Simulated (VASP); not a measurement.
# Mn (P6_3/mmc) in VASP: notebook

Runs on Mn. Level: PBE. Tasks: single point.

All numbers are computed with VASP 6.6.1; they aren't measurements. Logs are shortened: lines on timing, memory, paths and dates and some standing lists are left out, and cuts for length are marked.

## (1) The cell of the first run

The structure is hexagonal, space group P6_3/mmc (No. 194). The conventional cell has a = 2.516 Å, b = 2.516 Å, c = 8.122 Å, α = 90.00°, β = 90.00°, γ = 120.00°. Mn (site symmetry -3m) has 12 Mn at 2.50 to 2.52 Å within 3.3 Å. Mn (site symmetry -6m2) has 12 Mn at 2.50 to 2.52 Å within 3.3 Å.

This isn't the form of Mn at room conditions, which is a 58-atom cubic cell.

## (2) Single point, PBE, collinear spin, ferrimagnetic start (11.13 Å³/atom)

INCAR reads:

```
SYSTEM = Mn
  PREC = Accurate
  ENCUT = 500
  EDIFF = 1E-6
  ISMEAR = -1
  SIGMA = 0.05
  LREAL = .False.
  LASPH = .True.
  NELM = 200
  ALGO = Normal
  ISIF = 2
  LWAVE = .False.
  LCHARG = .False.
  ISPIN = 2
  MAGMOM = 0.366 0.366 -0.316 -0.316
  LORBIT = 11
  LMAXMIX = 4
  GGA = PE
  NBANDS = 38
  GGA_COMPAT = .False.
```

KPOINTS reads:

```
Automatic mesh
0
Gamma
  16 16 5
  0 0 0
```

POSCAR reads:

```
Mn
1.0
    2.5163555521      0.0000000000      0.0000000000
   -1.2581777760      2.1792278331      0.0000000000
    0.0000000000      0.0000000000      8.1218824228
Mn
4
Direct
    1.0000000000      1.0000000000      1.0000000000
    1.0000000000      1.0000000000      0.5000000000
    0.3333333333      0.6666666667      0.2500000000
    0.6666666667      0.3333333333      0.7500000000
```

Potentials or basis: VASP PAW PBE potentials, release 64 (Mn_pv).

The run is started by

```bash
cat potpaw_PBE.64/Mn_pv/POTCAR > POTCAR
mpirun -np 1 vasp_std > vasp.out
```

OUTCAR:

```text
SYSTEM = Mn
   PREC = Accurate
   ENCUT = 500
   EDIFF = 1E-6
   ISMEAR = -1
   LREAL = .False.
   LASPH = .True.
   NELM = 200
   ISIF = 2
   ISPIN = 2
   LORBIT = 11
   GGA = PE

 ion  position               nearest neighbor table
   1  0.000  0.000  0.000-   3 2.50   4 2.50   3 2.50   4 2.50   4 2.50   3 2.50
   2  0.000  0.000  0.500-   3 2.50   4 2.50   3 2.50   4 2.50   4 2.50   3 2.50
   3  0.333  0.667  0.250-   1 2.50   2 2.50   1 2.50   2 2.50   1 2.50   2 2.50
   4  0.667  0.333  0.750-   1 2.50   2 2.50   1 2.50   2 2.50   1 2.50   2 2.50

  LATTYP: Found a hexagonal cell.
 ALAT       =     2.5163555521
 C/A-ratio  =     3.2276370547

  Lattice vectors:

 A1 = (   2.5163555521,   0.0000000000,   0.0000000000)
 A2 = (  -1.2581777760,   2.1792278331,   0.0000000000)
 A3 = (   0.0000000000,   0.0000000000,   8.1218824228)

Analysis of symmetry for initial positions (statically):
=====================================================================
 Subroutine PRICEL returns:
 Original cell was already a primitive cell.

 Routine SETGRP: Setting up the symmetry group for a
 hexagonal supercell.

 Subroutine GETGRP returns: Found 24 space group operations
 (whereof 12 operations were pure point group operations)
 out of a pool of 24 trial point group operations.

The static configuration has the point symmetry D_3d.
 The point group associated with its full space group is D_6h.

Analysis of symmetry for dynamics (positions and initial velocities):
=====================================================================
 Subroutine PRICEL returns:
 Original cell was already a primitive cell.

 Routine SETGRP: Setting up the symmetry group for a
 hexagonal supercell.

 Subroutine GETGRP returns: Found 24 space group operations
 (whereof 12 operations were pure point group operations)
 out of a pool of 24 trial point group operations.

The dynamic configuration has the point symmetry D_3d.
 The point group associated with its full space group is D_6h.

Analysis of structural, dynamic, and magnetic symmetry:
=====================================================================
 Subroutine PRICEL returns:
 Original cell was already a primitive cell.

 Routine SETGRP: Setting up the symmetry group for a
 hexagonal supercell.

 Subroutine GETGRP returns: Found 24 space group operations
 (whereof 12 operations were pure point group operations)
 out of a pool of 24 trial point group operations.

The overall configuration has the point symmetry D_3d.
 The point group associated with its full space group is D_6h.

 Subroutine INISYM returns: Found 24 space group operations
 (whereof 12 operations are pure point group operations),
 and found     1 'primitive' translations

----------------------------------------------------------------------------------------

                                     Primitive cell

  volume of cell :      44.5381

  direct lattice vectors                    reciprocal lattice vectors
     2.516355552  0.000000000  0.000000000     0.397400121  0.229439067  0.000000000
    -1.258177776  2.179227833  0.000000000     0.000000000  0.458878133  0.000000000
     0.000000000  0.000000000  8.121882423     0.000000000  0.000000000  0.123124166

  length of vectors
     2.516355552  2.516355552  8.121882423     0.458878133  0.458878133  0.123124166

  position of ions in fractional coordinates (direct lattice)
     0.000000000  0.000000000  0.000000000
     0.000000000  0.000000000  0.500000000
     0.333333333  0.666666667  0.250000000
     0.666666667  0.333333333  0.750000000

  ion indices of the primitive-cell ions
   primitive index   ion index
                 1           1
                 2           2
                 3           3
                 4           4

----------------------------------------------------------------------------------------

 KPOINTS: Automatic mesh

Automatic generation of k-mesh.
 Grid dimensions read from file:
 generate k-points for:   16   16    5

 Generating k-lattice:

  Cartesian coordinates                     Fractional coordinates (reciprocal lattice)
     0.024837508  0.014339942  0.000000000     0.062500000  0.000000000  0.000000000
     0.000000000  0.028679883  0.000000000     0.000000000  0.062500000  0.000000000
     0.000000000  0.000000000  0.024624833     0.000000000  0.000000000  0.200000000

  Length of vectors
     0.028679883  0.028679883  0.024624833

  Shift w.r.t. Gamma in fractional coordinates (k-lattice)
     0.000000000  0.000000000  0.000000000

 Subroutine IBZKPT returns following result:
 ===========================================

 Found     90 irreducible k-points:

 Following reciprocal coordinates:
            Coordinates               Weight
  0.000000  0.000000  0.000000      1.000000
  0.062500  0.000000  0.000000      6.000000
  0.125000  0.000000  0.000000      6.000000
  0.187500  0.000000  0.000000      6.000000
  0.250000  0.000000  0.000000      6.000000
  0.312500  0.000000  0.000000      6.000000
[... 16 lines left out ...]
  0.187500  0.187500  0.000000      6.000000
  0.250000  0.187500  0.000000     12.000000
 [... further k-points ...]
   k-points           NKPTS =     90   k-points in BZ     NKDIM =     90   number of bands    NBANDS=     38
   number of dos      NEDOS =    301   number of ions     NIONS =      4
   total plane-waves  NPLWV =  19440
   dimension x,y,z NGX =    18 NGY =   18 NGZ =   60
   dimension x,y,z NGXF=    36 NGYF=   36 NGZF=  120
   ions per type =               4
   NGX,Y,Z   is equivalent  to a cutoff of  11.89, 11.89, 12.28 a.u.
   NGXF,Y,Z  is equivalent  to a cutoff of  23.78, 23.78, 24.56 a.u.
 SYSTEM =  Mn
   PREC   = accura    normal or accurate (medium, high low for compatibility)
   ISTART =      0    job   : 0-new  1-cont  2-samecut
   ICHARG =      2    charge: 1-file 2-atom 10-const
   ISPIN  =      2    spin polarized calculation?
   LNONCOLLINEAR =      F non collinear calculations
   LSORBIT =      F    spin-orbit coupling
   LASPH  =      T    aspherical Exc in radial PAW
   ENCUT  =  500.0 eV  36.75 Ry    6.06 a.u.   4.59  4.59 14.81*2*pi/ulx,y,z
   NELM   =    200;   NELMIN=  2; NELMDL= -5     # of ELM steps
   EDIFF  = 0.1E-05   stopping-criterion for ELM
   LREAL  =      F    real-space projection
   EDIFFG = 0.1E-04   stopping-criterion for IOM
   NSW    =      0    number of steps for IOM
   IBRION =     -1    ionic relax: 0-MD 1-quasi-New 2-CG
   NFREE  =      0    steps in history (QN), initial steepest desc. (CG)
   ISIF   =      2    stress and relaxation
   ISYM   =      2    0-nonsym 1-usesym 2-fastsym
   POTIM  = 0.5000    time-step for ionic-motion
   TEBEG  =    0.0;   TEEND  =   0.0 temperature during run
   PSTRESS=    0.0 pullay stress
   NELECT =      52.0000    total number of electrons
   NUPDOWN=      -1.0000    fix difference up-down
   EMIN   =  10.00;   EMAX   =-10.00  energy-range for DOS
   EFERMI =   0.00;   METHOD = LEGACY
   ISMEAR =    -1;   SIGMA  =   0.05  broadening in eV -4-tet -1-fermi 0-gaus
   EFERMI_NEDOS =   21; number of points for ismear=-14 and -15
   IALGO  =     38    algorithm
   IMIX   =      4    mixing-type and parameters
     AMIX     =   0.40;   BMIX     =  1.00
     AMIX_MAG =   1.60;   BMIX_MAG =  1.00
  volume/ion in A,a.u.               =      11.13        75.14
  Fermi-wavevector in a.u.,A,eV,Ry     =   1.723847  3.257599 40.431753  2.971650
  Thomas-Fermi vector in A             =   2.799647
   LORBIT       =     11    0 simple, 1 ext, 2 COOP (PROOUT), +10 PAW based schemes
   GGA     = PE    functional components
   LHFCALC =     F    Hartree Fock is set to
   AEXX    =    0.0000 exact exchange contribution
   IVDW    =     0    specifies the selected vdW correction
   LEPSILON=     F    determine dielectric tensor
   LRPA    =     F    only Hartree local field effects (RPA)
 spin polarized calculation
  energy-cutoff  :      500.00
  volume of cell :       44.54
 maximum number of plane-waves:      1156
   NGX =  9   NGY =  9   NGZ = 29

 number of electron      52.0000002 magnetization       0.0013547

 Free energy of the ion-electron system (eV)
  ---------------------------------------------------
  ext. energy  EPLUGINS =         0.00000000
  ---------------------------------------------------
  free energy    TOTEN  =       -35.74342503 eV

  energy without entropy =      -35.69866379  energy(sigma->0) =      -35.72104441

 E-fermi :   9.9325     XC(G=0): -13.8064

 val. band max:        9.9322234578   @ k =   0.3750   0.0625   0.2000
 cond. band min:       9.9352144687   @ k =   0.1250   0.0625   0.2000
 fundamental gap:      0.0029910109
 Fermi energy:         9.9324566656

 spin component 1

 k-point     1 :       0.0000    0.0000    0.0000
  band No.  band energies     occupation
      1     -38.3567      1.00000
      2     -38.0511      1.00000
      3     -37.9762      1.00000
      4     -37.7581      1.00000
      5     -37.7581      1.00000
      6     -37.7145      1.00000
[... 30 lines left out ...]
     37      18.8066      0.00000
     38      26.1746      0.00000
[... 941 lines left out ...]
     37      19.2587      0.00000
     38      21.1476      0.00000

 [... further k-points ...]

 spin component 2

 k-point     1 :       0.0000    0.0000    0.0000
  band No.  band energies     occupation
      1     -38.3564      1.00000
      2     -38.0492      1.00000
      3     -37.9777      1.00000
      4     -37.7581      1.00000
      5     -37.7581      1.00000
      6     -37.7157      1.00000
[... 30 lines left out ...]
     37      18.8069      0.00000
     38      26.1750      0.00000
[... 941 lines left out ...]
     37      19.2590      0.00000
     38      21.1480      0.00000

 [... further k-points ...]
[... 5 lines left out ...]
  --------------------------------------------------------------------------------------
  -------------------------------------------------------------------------------------
  Total       -2.8714386     -2.8714386     -2.8598793     -0.0000000      0.0000000      0.0000000
  in kB     -103.2948759   -103.2948759   -102.8790516     -0.0000000      0.0000000      0.0000000
  external PRESSURE =    -103.1562678 kB  Pullay stress =       0.0000000 kB

 VOLUME and BASIS-vectors are now :
 -----------------------------------------------------------------------------
  energy-cutoff  :      500.00
  volume of cell :       44.54
      direct lattice vectors                 reciprocal lattice vectors
     2.516355552  0.000000000  0.000000000     0.397400121  0.229439067  0.000000000
    -1.258177776  2.179227833  0.000000000     0.000000000  0.458878133  0.000000000
     0.000000000  0.000000000  8.121882423     0.000000000  0.000000000  0.123124166

 POSITION                                       TOTAL-FORCE (eV/Angst)
 -----------------------------------------------------------------------------------
      0.00000      0.00000      0.00000         0.000000      0.000000      0.000000
      0.00000      0.00000      4.06094         0.000000      0.000000      0.000000
     -0.00000      1.45282      2.03047         0.000000     -0.000000      0.000000
      1.25818      0.72641      6.09141        -0.000000      0.000000     -0.000000
 -----------------------------------------------------------------------------------
    total drift:                                0.000000     -0.000000      0.000000

  FREE ENERGIE OF THE ION-ELECTRON SYSTEM (eV)
  ---------------------------------------------------
  free  energy   TOTEN  =       -35.7434250323 eV

  energy  without entropy=      -35.6986637855  energy(sigma->0) =      -35.72104441

 total charge

# of ion       s       p       d       tot
------------------------------------------
    1        0.413   6.376   5.130  11.920
    2        0.413   6.376   5.130  11.920
    3        0.413   6.378   5.119  11.910
    4        0.413   6.378   5.119  11.910
--------------------------------------------------
tot          1.652  25.509  20.498  47.659

 magnetization (x)

# of ion       s       p       d       tot
------------------------------------------
    1       -0.000  -0.000  -0.001  -0.001
    2       -0.000  -0.000  -0.001  -0.001
    3        0.000   0.000   0.002   0.002
    4        0.000   0.000   0.002   0.002
--------------------------------------------------
tot          0.000   0.000   0.000   0.000
```

Wall time 8.9 min (1 thread of Intel Xeon 8259CL, shared host); peak memory 0.3 GiB.

What came out:

- Free energy: -35.7434 eV
- Pressure: -10.3 GPa
- Band gap on the k mesh: zero (filled and empty bands overlap)
- Net moment: 0.00 μB per cell
- Valence electrons inside the program's atomic spheres: Mn 11.92, 11.91 (each value once)

Caveat: the cell stands under tension.

## (3) Single point, PBE, collinear spin, ferrimagnetic start (11.17 Å³/atom)

This run uses another cell than the first one, of 11.17 Å³/atom.

INCAR reads:

```
PREC = Accurate
ENCUT = 500
EDIFF = 1E-6
ISMEAR = -1
SIGMA = 0.05
LREAL = False
LASPH = True
NELM = 200
ALGO = Normal
ISIF = 2
LWAVE = False
LCHARG = True
ISPIN = 2
MAGMOM = 0.417 0.417 -0.361 -0.361
LORBIT = 11
LMAXMIX = 4
GGA = PE
LELF = True
LVHAR = True
NBANDS = 38
GGA_COMPAT = False
```

KPOINTS reads:

```
regular mesh
0
Gamma
  16 16 5
```

POSCAR reads:

```
Mn
1.0
    2.5184850882      0.0000000000      0.0000000000
   -1.2592425441      2.1810720654      0.0000000000
    0.0000000000      0.0000000000      8.1366678689
Mn
4
Direct
    1.0000000000      0.0000000000      0.0000000000
    1.0000000000      0.0000000000      0.5000000000
    0.3333333333      0.6666666667      0.2500000000
    0.6666666667      0.3333333333      0.7500000000
```

Potentials or basis: VASP PAW PBE potentials, release 64 (Mn_pv).

The run is started by

```bash
cat potpaw_PBE.64/Mn_pv/POTCAR > POTCAR
mpirun -np 1 vasp_std > vasp.out
```

It took 9.9 min on 1 thread of Intel Xeon 8259CL, shared host; peak memory 0.3 GiB.

Results (log left out):

- Free energy: -35.7331 eV
- Pressure: -11.2 GPa
- Band gap on the k mesh: zero (filled and empty bands overlap)
- Net moment: 0.00 μB per cell
- Valence electrons inside the program's atomic spheres: Mn 11.91, 11.90 (each value once)

Stress tensor (GPa, compression positive):
```
-11.07   0.00   0.00
  0.00 -11.07   0.00
  0.00   0.00 -11.32
```

Levels at points of the mesh, in eV from the Fermi level:
Spin up:
```csv
k point,band 23,band 24,band 25,band 26,band 27,band 28,band 29,band 30
"(0.00, 0.00, 0.00)",-0.95,-0.71,-0.71,-0.65,-0.65,0.24,0.24,0.64
"(0.50, 0.00, 0.00)",-0.53,0.12,0.13,1.27,1.65,1.66,1.74,1.76
```
Spin down:
| k point | band 23 | band 24 | band 25 | band 26 | band 27 | band 28 | band 29 | band 30 |
| --- | --- | --- | --- | --- | --- | --- | --- | --- |
| (0.00, 0.00, 0.00) | -0.95 | -0.71 | -0.71 | -0.65 | -0.65 | 0.24 | 0.24 | 0.64 |
| (0.50, 0.00, 0.00) | -0.53 | 0.12 | 0.13 | 1.27 | 1.65 | 1.66 | 1.74 | 1.76 |

Caveat: the cell stands under tension.
